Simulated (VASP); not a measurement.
Runs of VASP 6.6.1 on BN. The structure is that of space group P6_3mc (No. 186), or close to it. The cells are those of the table. 

```tsv
cell	gap on the mesh (eV)	pressure (GPa)	largest force (eV/Å)
a = 2.554, b = 2.554, c = 4.058 Å, angles 90.0, 90.0, 120.0°, 4 atoms	5.82	14.1	0.14
a = 2.554, b = 2.554, c = 4.565 Å, angles 90.0, 90.0, 120.0°, 4 atoms	5.53	(b)	0.65
a = 2.758, b = 2.758, c = 3.889 Å, angles 90.0, 90.0, 120.0°, 4 atoms	5.23	-14.3	0.73
a = 2.554, b = 2.554, c = 3.889 Å, angles 90.0, 90.0, 120.0°, 4 atoms	5.91	37.8	0.70
a = 2.656, b = 2.656, c = 4.058 Å, angles 90.0, 90.0, 120.0°, 4 atoms	6.02	-13.5	0.16
a = 2.452, b = 2.452, c = 4.058 Å, angles 90.0, 90.0, 120.0°, 4 atoms	5.52	(a)	0.08
```

Alike in all rows: task single point; level r2SCAN; potentials or basis VASP PAW PBE potentials, release 64 (B, N); no spin polarisation; k mesh 12 × 12 × 6; cutoff (eV) 660; smearing gaussian 0.05 eV.

Problem. Estimate the missing entries.

Solution. (a) 54.3; (b) -26.4.

Caveats: the PAW data sets were made with another functional, which shifts forces and pressure a little; the stress differs along the axes, from -1 to 44 GPa (at least some runs); the stress differs along the axes, from -66 to -7 GPa (at least some runs); the stress differs along the axes, from -61 to 79 GPa (at least some runs); the stress differs along the axes, from 3 to 108 GPa (at least some runs); the stress differs along the axes, from -38 to 35 GPa (at least some runs); the cell stands under pressure (at least some runs).

A k mesh can miss the band edges.

Cost: 6 timed runs behind this (r2SCAN single point; inputs of 4 atoms) took 1.8 to 4.4 min of wall time each (median 2.4 min), on one MPI rank of Intel Xeon (Emerald Rapids) or Intel Xeon 8481C. Launch command: `mpirun -np 1 vasp_std > vasp.out`. The hosts were shared, so the times are rough.
